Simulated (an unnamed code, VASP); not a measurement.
# Two plane-wave programs on La

```
La
1.0
     3.66626    0.00000    0.00000
    -1.83313    3.17507    0.00000
     0.00000    0.00000   11.77492
La
4
Direct
  0.00000 0.00000 0.00000
  0.00000 0.00000 0.50000
  0.33333 0.66667 0.75000
  0.66667 0.33333 0.25000
```

Alike in both runs: functional PBEsol; k mesh 6 × 6 × 2; no spin polarisation.

The unnamed code relaxed the structure, and its values are those at the end. VASP's run is a single point on that final structure, the one shown.

|  | VASP | unnamed code |
| --- | --- | --- |
| version | VASP 6.6.1 | unnamed code |
| potentials or method | VASP PAW PBE potentials, release 64 (La), cutoff 520 eV | plane waves, PAW |
| occupations | gaussian, width 0.1 eV | gaussian |
| valence electrons in the cell | 44 | 44 |

The unnamed code gave:

| Item | Value |
| --- | --- |
| pressure (GPa) | 0.0 |

Q: Which values does VASP return?

A: Pressure (GPa): 0.1.

VASP's potentials were made for PBE, not for PBEsol.

Neither program's run includes spin-orbit coupling.
